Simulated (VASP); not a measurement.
Input of a VASP 6.6.1 run:

File INCAR:

```
PREC = Accurate
ENCUT = 520
EDIFF = 1E-6
ISMEAR = -1
SIGMA = 0.05
LREAL = F
LASPH = T
NELM = 100
ALGO = Normal
ISIF = 2
LWAVE = F
LCHARG = F
GGA = PS
NBANDS = 11
```

File KPOINTS:

```
regular mesh
0
Gamma
  13 13 13
```

Contents of POSCAR:

```
Ca
1.0
    0.0000000000      2.7273453512      2.7273453512
    2.7273453512      0.0000000000      2.7273453512
    2.7273453512      2.7273453512      0.0000000000
Ca
1
Direct
    0.0000000000      0.0000000000      0.0000000000
```

Potentials or basis: VASP PAW PBE potentials, release 64 (Ca_sv).

The run is started by

```sh
$ cat potpaw_PBE.64/Ca_sv/POTCAR > POTCAR
$ mpirun -np 1 vasp_std > vasp.out
```

(1) Predict the band gap on the k mesh.

(2) Predict the pressure.

Results:

(1) zero (bands 5 and 6 overlap by 0.20 eV).

(2) 0.0 GPa.

Caveat: the PAW data sets were made with another functional, which shifts forces and pressure a little.

The PBEsol single point behind this needed 14 s of wall time on one MPI rank of AMD EPYC 9R45 (Zen 5). The host was shared with other jobs.
